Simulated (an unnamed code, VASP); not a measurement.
# One calculation of Cu, two programs

```xyz
2
Lattice="-1.4733 1.4733 1.3820 1.4733 -1.4733 1.3820 2.9465 2.9465 0.0000" Properties=species:S:1:pos:R:3 pbc="T T T"
Cu   -0.1614    0.1614    0.0000
Cu    1.6347    1.3119    1.3820
```

Alike in both runs: functional PBE; k mesh 20 × 20 × 12; occupations gaussian, width 0.15 eV; no spin polarisation.

The unnamed code relaxed the structure, and its values are those at the end. VASP's run is a single point on that final structure, the one shown.

|  | VASP | unnamed code |
| --- | --- | --- |
| version | VASP 6.6.1 | unnamed code |
| potentials or method | VASP PAW PBE potentials, release 64 (Cu) | scalar-relativistic, plane waves, PAW |
| plane-wave cutoff (eV) | 520 | 420 |
| valence electrons in the cell | 22 | 38 |

|  | VASP | unnamed code | unnamed code less VASP |
| --- | --- | --- | --- |
| gap on the k mesh at the Fermi level (eV) | none | none | - |
| pressure (GPa) | 1.4 | 0.1 | -1.26 |

A gap of «none» marks a metal or a gap that the smearing closes. VASP's potentials hold 22 valence electrons a cell and the unnamed code's 38, so a difference there can come from the potentials and not from the codes. The unnamed code's warnings: stress scf threshold loose.

Run times:

|  | unnamed code | VASP |
| --- | --- | --- |
| wall time | 85 s | not given |
| run on | 2 threads | 1 core |
| processor | Arm Neoverse N1 | Intel Xeon 8259CL |
| launch command | `dft run input.yaml --threads 2 --pin off --max-ram 4096MiB --backend cpu --events-out ev --progress --plain --runs-dir out` | `mpirun -np 1 vasp_std > vasp.out` |

Each run was timed once on a shared host, so it is rough. The unnamed code's time covers its whole relaxation, of 4 steps. The unnamed code was a development build. These times show the scale of the cost.
